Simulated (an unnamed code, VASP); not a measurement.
Sr: VASP beside the unnamed code

INCAR

```
SYSTEM = Sr
PREC = Accurate
ENCUT = 520
EDIFF = 1E-6
ISMEAR = -1
SIGMA = 0.1
LREAL = .FALSE.
LASPH = .TRUE.
NELM = 80
ALGO = Normal
ISIF = 2
LWAVE = .FALSE.
LCHARG = .FALSE.
NBANDS = 28
```

KPOINTS

```
regular mesh
0
G
  10 10 3
  0 0 0
```

POSCAR

```
Sr
1.0
    4.0474264072      0.0000000000      0.0000000000
   -2.0237132036      3.5051740886      0.0000000000
    0.0000000000      0.0000000000     13.2393569177
Sr
4
Direct
    0.0000000000      0.0000000000      1.0000000000
    0.0000000000      0.0000000000      0.5000000000
    0.3333333333      0.6666666667      0.2500000000
    0.6666666667      0.3333333333      0.7500000000
```

Input for the unnamed code:

```yaml
crystal:
  lattice:
    - [4.0474264072, 0.0, 0.0]
    - [-2.0237132036, 3.5051740886, 0.0]
    - [0.0, 0.0, 13.2393569177]
  atoms:
    - { symbol: Sr, position: [0.0, 0.0, 1.0] }
    - { symbol: Sr, position: [0.0, 0.0, 0.5] }
    - { symbol: Sr, position: [0.3333333333, 0.6666666667, 0.25] }
    - { symbol: Sr, position: [0.6666666667, 0.3333333333, 0.75] }
hamiltonian:
  xc: lda
  pseudopotentials:
    kind: paw
    paw:
      Sr: "pseudopotentials/Sr.paw"
basis:
  ecutwfc: 420
  fft_grid_basis: typed
kpoints:
  mp_grid: { grid: [10, 10, 3], shift: [0, 0, 0] }
magnetization:
  spin_polarized: false
scf:
  occupations: { method: fermi_dirac, width: 0.1 }
  lower_state_search: "off"
output:
  stress: true
```

Alike in both runs: task single point; functional LDA; k mesh 10 × 10 × 3; occupations fermi-dirac, width 0.1 eV; no spin polarisation.

```csv
,VASP,unnamed code
version,VASP 6.6.1,unnamed code
potentials or method,"VASP PAW LDA potentials, release 64 (Sr_sv), cutoff 520 eV","plane waves (420 eV) with PAW, scalar-relativistic"
valence electrons in the cell,40,40
```

|  | VASP | unnamed code | unnamed code less VASP |
| --- | --- | --- | --- |
| pressure (GPa) | 0.6 | 0.6 | 0.00 |

LDA's correlation is that of Perdew and Zunger in VASP and of Perdew and Wang (1992) in the unnamed code.
